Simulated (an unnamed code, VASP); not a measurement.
## Two plane-wave programs on CaMg

INCAR

```
PREC     = Accurate       # precision mode
ENCUT    = 520            # plane-wave cutoff, eV
EDIFF    = 1E-6           # SCF threshold, eV
ISMEAR   = 0              # smearing method
SIGMA    = 0.15           # smearing width, eV
LREAL    = False          # projectors in reciprocal space
LASPH    = True           # aspherical terms in the spheres
NELM     = 80             # most SCF steps
ALGO     = Normal         # electronic algorithm
ISIF     = 2              # what is computed and relaxed
LWAVE    = False          # write WAVECAR
LCHARG   = False          # write CHGCAR
NBANDS   = 13             # bands
```

KPOINTS

```
regular mesh
0
Gamma
  14 14 14
```

The input POSCAR:

```
CaMg
1.0
    3.9908541041      0.0000000000      0.0000000000
    0.0000000000      3.9908541041      0.0000000000
    0.0000000000      0.0000000000      3.9908541041
Ca Mg
1 1
Direct
    0.0000000000      0.0000000000      0.0000000000
    0.5000000000      0.5000000000      0.5000000000
```

Input for the unnamed code:

```yaml
crystal:
  lattice:
    - [3.9908541041, 0.0, 0.0]
    - [0.0, 3.9908541041, 0.0]
    - [0.0, 0.0, 3.9908541041]
  atoms:
    - { symbol: Ca, position: [0.0, 0.0, 0.0] }
    - { symbol: Mg, position: [0.5, 0.5, 0.5] }
basis:
  ecutwfc: 520.0
kpoints:
  mp_grid: { grid: [14, 14, 14] }
hamiltonian:
  xc: lda
scf:
  occupations: { method: gaussian, width: 0.15 }
output:
  forces: true
  stress: true
  eigenvalues: true
```

Alike in both runs: task single point; functional LDA; k mesh 14 × 14 × 14; occupations gaussian, width 0.15 eV; no spin polarisation.

|  | VASP | unnamed code |
| --- | --- | --- |
| version | VASP 6.6.1 | unnamed code |
| potentials or method | VASP PAW LDA potentials, release 64 (Ca_sv, Mg) | scalar-relativistic, plane waves, PAW |
| plane-wave cutoff (eV) | 520 | 520 |
| valence electrons in the cell | 12 | 20 |

The unnamed code gave:

```
gap on the k mesh at the Fermi level (eV) : none
pressure (GPa)                            : -2.4
```

Problem. Which values does VASP return?

Solution. gap on the k mesh at the Fermi level (eV): none; pressure (GPa): -2.6.

LDA's correlation is that of Perdew and Zunger in VASP and of Perdew and Wang (1992) in the unnamed code. A gap of «none» marks a metal or a gap that the smearing closes. VASP's potentials hold 12 valence electrons a cell and the unnamed code's 20, so a difference there can come from the potentials and not from the codes.

Time and hardware:

- unnamed code: 3.9 s of wall time on 1 thread of an Intel Xeon Platinum 8488C (Sapphire Rapids), started by `dft run input.yaml --threads 1 --pin off --max-ram 2048MiB --backend cpu --events-out ev --progress --plain --runs-dir out`.

Each run was timed once on a host shared with other jobs, which can slow it. A time includes anything else that the run computed. The unnamed code was a development build. These times show the scale of the cost.
